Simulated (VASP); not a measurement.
Wanted: the native input for a VASP 6.6.1 run.

```yaml
Task: single point
Functional: PBE
Potentials_or_basis: VASP PAW PBE potentials, release 64 (Ge_d, Se)
Cutoff: 500 eV
k_mesh: 2 × 6 × 4
Occupations: fermi-dirac, width 0.01 eV
Spin: no spin polarisation
Dipole_correction: no
Further_INCAR_settings: ALGO = Normal; EDIFF = 1e-06; NBANDS = 50
```

The structure of GeSe lies in POSCAR:

```
GeSe
1.0
   11.2194459268      0.0000000000      0.0000000000
    0.0000000000      3.8843070184      0.0000000000
    0.0000000000      0.0000000000      4.5229355308
Ge Se
4 4
Direct
    0.1272953500      0.2500000001      0.1200045900
    0.8727046503      0.7500000003      0.8799954098
    0.3727046501      0.7500000003      0.6200045899
    0.6272953502      0.2500000001      0.3799954099
    0.8526871302      0.2500000001      0.4988831899
    0.1473128700      0.7500000003      0.5011168099
    0.6473128702      0.7500000003     -0.0011168100
    0.3526871301      0.2500000001      1.0011168098
```

The input as run:

INCAR

```
SYSTEM = GeSe
PREC = Accurate ; ENCUT = 500
EDIFF = 1E-6 ; ISMEAR = -1
SIGMA = 0.01 ; LREAL = .False.
LASPH = .True. ; NELM = 120
ALGO = Normal ; ISIF = 2
LWAVE = .False. ; LCHARG = .False.
GGA = PE ; NBANDS = 50
GGA_COMPAT = .False.
```

KPOINTS

```
Automatic mesh
0
Gamma
  2 6 4
  0 0 0
```

Potentials or basis: VASP PAW PBE potentials, release 64 (Ge_d, Se).

Command:

```sh
$ cat potpaw_PBE.64/Ge_d/POTCAR potpaw_PBE.64/Se/POTCAR > POTCAR
$ mpirun -np 1 vasp_std > vasp.out
```

It gave:

```json
{
 "Pressure": "0.0 GPa",
 "Largest force": "0.012 eV/Å",
 "Band gap on the k mesh": "0.97 eV"
}
```

Run time: 4.8 min on 1 thread of Oxide Virtual Turin-like Processor, on a shared host, peak memory 0.34 GiB.
